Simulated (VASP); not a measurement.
Set up this calculation in VASP 6.6.1, as the native input.

- Task: single point
- Functional: PBE
- Potentials or basis: VASP PAW PBE potentials, release 64 (In_d, Sb, As)
- Cutoff: 500 eV
- k mesh: 4 × 4 × 2
- Occupations: gaussian, width 0.2 eV
- Spin: no spin polarisation
- Dipole correction: no
- Further INCAR settings: ALGO = Normal; EDIFF = 1e-06; NBANDS = 28

The structure of InSb2As3 lies in POSCAR:

```
InSb2As3
1.0
    5.8546152882      0.0000000000      0.0000000000
   -2.9273076441      5.0702455690      0.0000000000
    0.0000000000      0.0000000000      4.9580108509
In Sb As
1 2 3
Direct
    0.0000000000      0.0000000000      0.0000000000
    0.3333333333      0.6666666667      0.0000000000
    0.6666666667      0.3333333333      0.0000000000
    0.2635020071      0.0000000000      0.5000000000
    0.0000000000      0.2635020071      0.5000000000
    0.7364979929      0.7364979929      0.5000000000
```

The cell was generated, and may not be a known phase.

One way to write it, as run:

INCAR

```
SYSTEM = InSb2As3
PREC     = Accurate       ! precision mode
ENCUT    = 500            ! plane-wave cutoff, eV
EDIFF    = 1E-6           ! SCF threshold, eV
ISMEAR   = 0              ! smearing method
SIGMA    = 0.2            ! smearing width, eV
LREAL    = .FALSE.        ! projectors in reciprocal space
LASPH    = .TRUE.         ! aspherical terms in the spheres
NELM     = 120            ! most SCF steps
ALGO     = Normal         ! electronic algorithm
ISIF     = 2              ! what is computed and relaxed
LWAVE    = .FALSE.        ! write WAVECAR
LCHARG   = .FALSE.        ! write CHGCAR
GGA      = PE             ! functional
NBANDS   = 28             ! bands
GGA_COMPAT= .FALSE.
```

KPOINTS

```
Automatic mesh
0
G
  4 4 2
  0 0 0
```

Potentials or basis: VASP PAW PBE potentials, release 64 (In_d, Sb, As).

Run with:

```sh
$ cat potpaw_PBE.64/In_d/POTCAR potpaw_PBE.64/Sb/POTCAR potpaw_PBE.64/As/POTCAR > POTCAR
$ mpirun -np 1 vasp_std > vasp.out
```

Results of the run:

```json
{
  "Pressure": "0.1 GPa",
  "Largest force": "0.034 eV/Å",
  "Band gap on the k mesh": "zero (bands 19 and 20 overlap by 0.79 eV)"
}
```

Caveat: the k points lie up to 0.63 Å⁻¹ apart, too coarse for converged energies and pressures of a metal; semilocal functionals underestimate gaps, and a narrow one can read as zero; spin-orbit coupling is left out, which moves the levels of the heavy elements.

Wall time 32 s on 1 thread of Intel Xeon 8481C, with other jobs on the host, peak memory 0.28 GiB.
